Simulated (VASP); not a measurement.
# Ta5Cu (P4/mmm) in VASP: single point with PBE

Aim: the single point of Ta5Cu with PBE.

Program: VASP 6.6.1. These are calculated values, not measurements. Logs are shortened: lines on timing, memory, paths and dates and some standing lists are left out, and cuts for length are marked.

**1. The cell of the first run**

The structure is tetragonal, space group P4/mmm (No. 123). Conventional cell: a = 3.324 Å, b = 3.324 Å, c = 9.394 Å, α = 90.00°, β = 90.00°, γ = 90.00°. Ta (site symmetry 4mm) has 4 Cu at 2.76 Å and 10 Ta at 2.84 to 3.32 Å within 3.6 Å. Ta (site symmetry 4mm) has 13 Ta at 2.84 to 3.32 Å and 1 Cu at 3.04 Å within 3.7 Å. Within 3.8 Å of Ta (site symmetry 4/mmm) lie 14 Ta at 2.87 to 3.32 Å. Cu (site symmetry 4/mmm) has 10 Ta at 2.76 to 3.04 Å and 4 Cu at 3.32 Å within 3.6 Å.

**2. Single point, PBE**

The input, INCAR:

```
SYSTEM = Ta5Cu
PREC     = Accurate       ! precision mode
ENCUT    = 600            ! plane-wave cutoff, eV
EDIFF    = 1E-6           ! SCF threshold, eV
ISMEAR   = 0              ! smearing method
SIGMA    = 0.2            ! smearing width, eV
LREAL    = .False.        ! projectors in reciprocal space
LASPH    = .True.         ! aspherical terms in the spheres
NELM     = 120            ! most SCF steps
ALGO     = Normal         ! electronic algorithm
ISIF     = 2              ! what is computed and relaxed
LWAVE    = .False.        ! write WAVECAR
LCHARG   = .True.         ! write CHGCAR
GGA      = PE             ! functional
LELF     = .True.         ! ELF
LVHAR    = .True.       
NBANDS   = 42             ! bands
GGA_COMPAT= .False.
```

The input, KPOINTS:

```
Automatic mesh
0
Gamma
  5 5 2
  0 0 0
```

The input, POSCAR:

```
Ta5Cu
1.0
    3.3240831066      0.0000000000      0.0000000000
    0.0000000000      3.3240831066      0.0000000000
    0.0000000000      0.0000000000      9.3938153604
Ta Cu
5 1
Direct
    0.5000000000      0.5000000000      0.1549974116
    0.0000000000      0.0000000000      0.3241062203
    0.5000000000      0.5000000000      0.5000000000
    0.5000000000      0.5000000000      0.8450025884
    0.0000000000      0.0000000000      0.6758937797
    0.0000000000      0.0000000000      0.0000000000
```

Potentials or basis: VASP PAW PBE potentials, release 64 (Ta_pv, Cu).

On the command line:

```sh
> cat potpaw_PBE.64/Ta_pv/POTCAR potpaw_PBE.64/Cu/POTCAR > POTCAR
> mpirun -np 1 vasp_std > vasp.out
```

OUTCAR:

```text
SYSTEM = Ta5Cu
   PREC = Accurate
   ENCUT = 600
   EDIFF = 1E-6
   ISMEAR = 0
   LREAL = .False.
   LASPH = .True.
   NELM = 120
   ISIF = 2
   GGA = PE

 ion  position               nearest neighbor table
   1  0.500  0.500  0.155-   6 2.76   6 2.76   6 2.76   6 2.76   2 2.84   2 2.84   2 2.84   2 2.84
                             4 2.91   3 3.24
   2  0.000  0.000  0.324-   1 2.84   1 2.84   1 2.84   1 2.84   3 2.87   3 2.87   3 2.87   3 2.87
                             6 3.04   5 3.30
   3  0.500  0.500  0.500-   2 2.87   5 2.87   2 2.87   5 2.87   2 2.87   5 2.87   2 2.87   5 2.87
                             4 3.24   1 3.24
   4  0.500  0.500  0.845-   6 2.76   6 2.76   6 2.76   6 2.76   5 2.84   5 2.84   5 2.84   5 2.84
                             1 2.91   3 3.24
   5  0.000  0.000  0.676-   4 2.84   4 2.84   4 2.84   4 2.84   3 2.87   3 2.87   3 2.87   3 2.87
                             6 3.04   2 3.30
   6  0.000  0.000  0.000-   1 2.76   4 2.76   1 2.76   4 2.76   1 2.76   4 2.76   1 2.76   4 2.76
                             2 3.04   5 3.04

  LATTYP: Found a simple tetragonal cell.
 ALAT       =     3.3240831066
 C/A-ratio  =     2.8259869140

  Lattice vectors:

 A1 = (   3.3240831066,   0.0000000000,   0.0000000000)
 A2 = (   0.0000000000,   3.3240831066,   0.0000000000)
 A3 = (   0.0000000000,   0.0000000000,   9.3938153604)

Analysis of symmetry for initial positions (statically):
=====================================================================
 Subroutine PRICEL returns:
 Original cell was already a primitive cell.

 Routine SETGRP: Setting up the symmetry group for a
 simple tetragonal supercell.

 Subroutine GETGRP returns: Found 16 space group operations
 (whereof 16 operations were pure point group operations)
 out of a pool of 16 trial point group operations.

The static configuration has the point symmetry D_4h.

Analysis of symmetry for dynamics (positions and initial velocities):
=====================================================================
 Subroutine PRICEL returns:
 Original cell was already a primitive cell.

 Routine SETGRP: Setting up the symmetry group for a
 simple tetragonal supercell.

 Subroutine GETGRP returns: Found 16 space group operations
 (whereof 16 operations were pure point group operations)
 out of a pool of 16 trial point group operations.

The dynamic configuration has the point symmetry D_4h.

 Subroutine INISYM returns: Found 16 space group operations
 (whereof 16 operations are pure point group operations),
 and found     1 'primitive' translations

----------------------------------------------------------------------------------------

                                     Primitive cell

  volume of cell :     103.7972

  direct lattice vectors                    reciprocal lattice vectors
     3.324083107  0.000000000  0.000000000     0.300834837  0.000000000  0.000000000
     0.000000000  3.324083107  0.000000000     0.000000000  0.300834837  0.000000000
     0.000000000  0.000000000  9.393815360     0.000000000  0.000000000  0.106453018

  length of vectors
     3.324083107  3.324083107  9.393815360     0.300834837  0.300834837  0.106453018

  position of ions in fractional coordinates (direct lattice)
     0.500000000  0.500000000  0.154997412
     0.000000000  0.000000000  0.324106220
     0.500000000  0.500000000  0.500000000
     0.500000000  0.500000000  0.845002588
     0.000000000  0.000000000  0.675893780
     0.000000000  0.000000000  0.000000000

  ion indices of the primitive-cell ions
   primitive index   ion index
                 1           1
                 2           2
                 3           3
                 4           4
                 5           5
                 6           6

----------------------------------------------------------------------------------------

 KPOINTS: Automatic mesh

Automatic generation of k-mesh.
 Grid dimensions read from file:
 generate k-points for:    5    5    2

 Generating k-lattice:

  Cartesian coordinates                     Fractional coordinates (reciprocal lattice)
     0.060166967  0.000000000  0.000000000     0.200000000  0.000000000  0.000000000
     0.000000000  0.060166967  0.000000000     0.000000000  0.200000000  0.000000000
     0.000000000  0.000000000  0.053226509     0.000000000  0.000000000  0.500000000

  Length of vectors
     0.060166967  0.060166967  0.053226509

  Shift w.r.t. Gamma in fractional coordinates (k-lattice)
     0.000000000  0.000000000  0.000000000

 Subroutine IBZKPT returns following result:
 ===========================================

 Found     12 irreducible k-points:

 Following reciprocal coordinates:
            Coordinates               Weight
  0.000000  0.000000  0.000000      1.000000
  0.200000  0.000000  0.000000      4.000000
  0.400000  0.000000  0.000000      4.000000
  0.200000  0.200000  0.000000      4.000000
  0.400000  0.200000  0.000000      8.000000
  0.400000  0.400000  0.000000      4.000000
  0.000000  0.000000  0.500000      1.000000
  0.200000  0.000000  0.500000      4.000000
  0.400000  0.000000  0.500000      4.000000
  0.200000  0.200000  0.500000      4.000000
  0.400000  0.200000  0.500000      8.000000
  0.400000  0.400000  0.500000      4.000000
   k-points           NKPTS =     12   k-points in BZ     NKDIM =     12   number of bands    NBANDS=     42
   number of dos      NEDOS =    301   number of ions     NIONS =      6
   total plane-waves  NPLWV =  62720
   dimension x,y,z NGX =    28 NGY =   28 NGZ =   80
   dimension x,y,z NGXF=    56 NGYF=   56 NGZF=  160
   ions per type =               5   1
   NGX,Y,Z   is equivalent  to a cutoff of  14.00, 14.00, 14.16 a.u.
   NGXF,Y,Z  is equivalent  to a cutoff of  28.01, 28.01, 28.32 a.u.
 SYSTEM =  Ta5Cu
   PREC   = accura    normal or accurate (medium, high low for compatibility)
   ISTART =      0    job   : 0-new  1-cont  2-samecut
   ICHARG =      2    charge: 1-file 2-atom 10-const
   ISPIN  =      1    spin polarized calculation?
   LNONCOLLINEAR =      F non collinear calculations
   LSORBIT =      F    spin-orbit coupling
   LASPH  =      T    aspherical Exc in radial PAW
   ENCUT  =  600.0 eV  44.10 Ry    6.64 a.u.   6.64  6.64 18.76*2*pi/ulx,y,z
   NELM   =    120;   NELMIN=  2; NELMDL= -5     # of ELM steps
   EDIFF  = 0.1E-05   stopping-criterion for ELM
   LREAL  =      F    real-space projection
   EDIFFG = 0.1E-04   stopping-criterion for IOM
   NSW    =      0    number of steps for IOM
   IBRION =     -1    ionic relax: 0-MD 1-quasi-New 2-CG
   NFREE  =      0    steps in history (QN), initial steepest desc. (CG)
   ISIF   =      2    stress and relaxation
   ISYM   =      2    0-nonsym 1-usesym 2-fastsym
   POTIM  = 0.5000    time-step for ionic-motion
   TEBEG  =    0.0;   TEEND  =   0.0 temperature during run
   PSTRESS=    0.0 pullay stress
   NELECT =      66.0000    total number of electrons
   NUPDOWN=      -1.0000    fix difference up-down
   EMIN   =  10.00;   EMAX   =-10.00  energy-range for DOS
   EFERMI =   0.00;   METHOD = LEGACY
   ISMEAR =     0;   SIGMA  =   0.20  broadening in eV -4-tet -1-fermi 0-gaus
   EFERMI_NEDOS =   21; number of points for ismear=-14 and -15
   IALGO  =     38    algorithm
   IMIX   =      4    mixing-type and parameters
     AMIX     =   0.40;   BMIX     =  1.00
     AMIX_MAG =   1.60;   BMIX_MAG =  1.00
  volume/ion in A,a.u.               =      17.30       116.74
  Fermi-wavevector in a.u.,A,eV,Ry     =   1.407757  2.660274 26.963733  1.981778
  Thomas-Fermi vector in A             =   2.529983
   LORBIT       =      0    0 simple, 1 ext, 2 COOP (PROOUT), +10 PAW based schemes
   GGA     = PE    functional components
   LHFCALC =     F    Hartree Fock is set to
   AEXX    =    0.0000 exact exchange contribution
   IVDW    =     0    specifies the selected vdW correction
   LEPSILON=     F    determine dielectric tensor
   LRPA    =     F    only Hartree local field effects (RPA)
 non-spin polarized calculation
 Gauss-broadening in eV      SIGMA  =   0.20
  energy-cutoff  :      600.00
  volume of cell :      103.80
 maximum number of plane-waves:      3494
 NGX is ok and might be reduce to    28

 number of electron      65.9999987 magnetization

 Free energy of the ion-electron system (eV)
  ---------------------------------------------------
  ext. energy  EPLUGINS =         0.00000000
  ---------------------------------------------------
  free energy    TOTEN  =       -62.42483415 eV

  energy without entropy =      -62.28422005  energy(sigma->0) =      -62.35452710

 E-fermi :   5.7412     XC(G=0): -12.5331

 val. band max:        5.7020871214   @ k =   0.4000   0.0000   0.0000
 cond. band min:       5.7415392224   @ k =   0.4000   0.0000   0.0000
 fundamental gap:      0.0394521010
 Fermi energy:         5.7411913194

 k-point     1 :       0.0000    0.0000    0.0000
  band No.  band energies     occupation
      1     -28.6278      2.00000
      2     -28.4026      2.00000
      3     -28.4026      2.00000
      4     -28.3498      2.00000
      5     -28.3498      2.00000
      6     -28.3155      2.00000
[... 34 lines left out ...]
     41       8.7909      0.00000
     42       8.8335      0.00000

 k-point     2 :       0.2000    0.0000    0.0000
  band No.  band energies     occupation
      1     -28.6539      2.00000
      2     -28.4851      2.00000
      3     -28.4783      2.00000
      4     -28.3601      2.00000
      5     -28.3569      2.00000
      6     -28.3160      2.00000
[... 34 lines left out ...]
     41       8.7644      0.00000
     42       9.3281      0.00000

 k-point     3 :       0.4000    0.0000    0.0000
  band No.  band energies     occupation
      1     -28.6811      2.00000
      2     -28.6371      2.00000
      3     -28.5916      2.00000
      4     -28.5190      2.00000
      5     -28.2895      2.00000
      6     -28.2539      2.00000
[... 357 lines left out ...]
      4     -28.4940      2.00000
      5     -28.3985      2.00000
      6     -28.3161      2.00000
[... 34 lines left out ...]
     41       9.4373      0.00000
     42       9.9125      0.00000

 k-point    12 :       0.4000    0.4000    0.5000
  band No.  band energies     occupation
      1     -28.6383      2.00000
      2     -28.6287      2.00000
      3     -28.5972      2.00000
      4     -28.5955      2.00000
      5     -28.5213      2.00000
      6     -28.3006      2.00000
[... 34 lines left out ...]
     41      10.1753      0.00000
     42      10.3110      0.00000

------------------------ aborting loop because EDIFF is reached ----------------------------------------

  FORCE on cell =-STRESS in cart. coord.  units (eV):
  Direction    XX          YY          ZZ          XY          YZ          ZX
  --------------------------------------------------------------------------------------
  -------------------------------------------------------------------------------------
  Total        0.1941369      0.1941369      0.1364481      0.0000000     -0.0000000      0.0000000
  in kB        2.9966292      2.9966292      2.1061641      0.0000000     -0.0000000      0.0000000
  external PRESSURE =       2.6998075 kB  Pullay stress =       0.0000000 kB

 VOLUME and BASIS-vectors are now :
 -----------------------------------------------------------------------------
  energy-cutoff  :      600.00
  volume of cell :      103.80
      direct lattice vectors                 reciprocal lattice vectors
     3.324083107  0.000000000  0.000000000     0.300834837  0.000000000  0.000000000
     0.000000000  3.324083107  0.000000000     0.000000000  0.300834837  0.000000000
     0.000000000  0.000000000  9.393815360     0.000000000  0.000000000  0.106453018

 POSITION                                       TOTAL-FORCE (eV/Angst)
 -----------------------------------------------------------------------------------
      1.66204      1.66204      1.45602         0.000000     -0.000000      0.021122
      0.00000      0.00000      3.04459         0.000000     -0.000000      0.056195
      1.66204      1.66204      4.69691         0.000000     -0.000000     -0.000000
      1.66204      1.66204      7.93780         0.000000      0.000000     -0.021122
      0.00000      0.00000      6.34922        -0.000000      0.000000     -0.056195
      0.00000      0.00000      0.00000         0.000000     -0.000000     -0.000000
 -----------------------------------------------------------------------------------
    total drift:                               -0.000000      0.000000     -0.000000

  FREE ENERGIE OF THE ION-ELECTRON SYSTEM (eV)
  ---------------------------------------------------
  free  energy   TOTEN  =       -62.4248341480 eV

  energy  without entropy=      -62.2842200500  energy(sigma->0) =      -62.35452710
```

It took 93 s on 1 thread of Intel Xeon 8481C, shared host; peak memory 0.26 GiB.

What came out:

- Free energy: -62.4248 eV
- Pressure: 0.3 GPa
- Largest force: 0.056 eV/Å
- Band gap on the k mesh: zero (bands 33 and 34 overlap by 1.10 eV)

Forces in eV/Å, atoms in the order of the input:
```
Ta   0.000  0.000  0.021
Ta   0.000  0.000  0.056
Ta   0.000  0.000  0.000
Ta   0.000  0.000 -0.021
Ta   0.000  0.000 -0.056
Cu   0.000  0.000  0.000
```

Stress tensor (GPa, compression positive):
```
0.30 0.00 0.00
0.00 0.30 0.00
0.00 0.00 0.21
```

Levels at points of the mesh, in eV from the Fermi level:
```csv
k point,band 30,band 31,band 32,band 33,band 34,band 35
"(0.00, 0.00, 0.00)",0.20,0.20,0.66,0.66,0.82,1.33
"(0.00, 0.00, 0.50)",0.31,0.31,0.73,0.73,0.78,0.89
```

Caveat: the k points lie up to 0.38 Å⁻¹ apart, too coarse for converged energies and pressures of a metal; spin-orbit coupling is left out, which moves the levels of the heavy elements.

The gap in the log of VASP goes by the Fermi energy; the results here count the filled bands.